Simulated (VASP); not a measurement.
LuSe, 2 atoms in the cell. Symmetry: R-3m, No. 166, trigonal system. The conventional cell has a = 3.963 Å, b = 3.963 Å, c = 9.561 Å, α = 90.00°, β = 90.00°, γ = 120.00°. Lu (site symmetry -3m) has 6 Se at 2.79 Å within 3.7 Å. Se (site symmetry -3m) has 6 Lu at 2.79 Å within 3.7 Å.  This cell differs from its parent crystal: equal xy, yz and zx shear strains of -1 %.

```yaml
Program: VASP 6.6.1
Task: single point
Functional: PBEsol
Potentials_or_basis: VASP PAW PBE potentials, release 64 (Lu, Se)
Cutoff: 520 eV
k_mesh: 9 × 9 × 9
Occupations: fermi-dirac, width 0.02 eV
Spin: no spin polarisation
Dipole_correction: no
Further_INCAR_settings: ALGO = Normal; EDIFF = 1e-06; NBANDS = 22
```

Potentials or basis: VASP PAW PBE potentials, release 64 (Lu, Se).

Launch:

```bash
$ cat potpaw_PBE.64/Lu/POTCAR potpaw_PBE.64/Se/POTCAR > POTCAR
$ mpirun -np 1 vasp_std > vasp.out
```

Hardware: 1 thread of Intel Xeon 8481C (shared host).

Q: How long does it take, and how much memory?

A: It took 75 s on 1 thread of Intel Xeon 8481C (shared host), peak memory 0.24 GiB. Counts: scf iterations 12, k points 85.
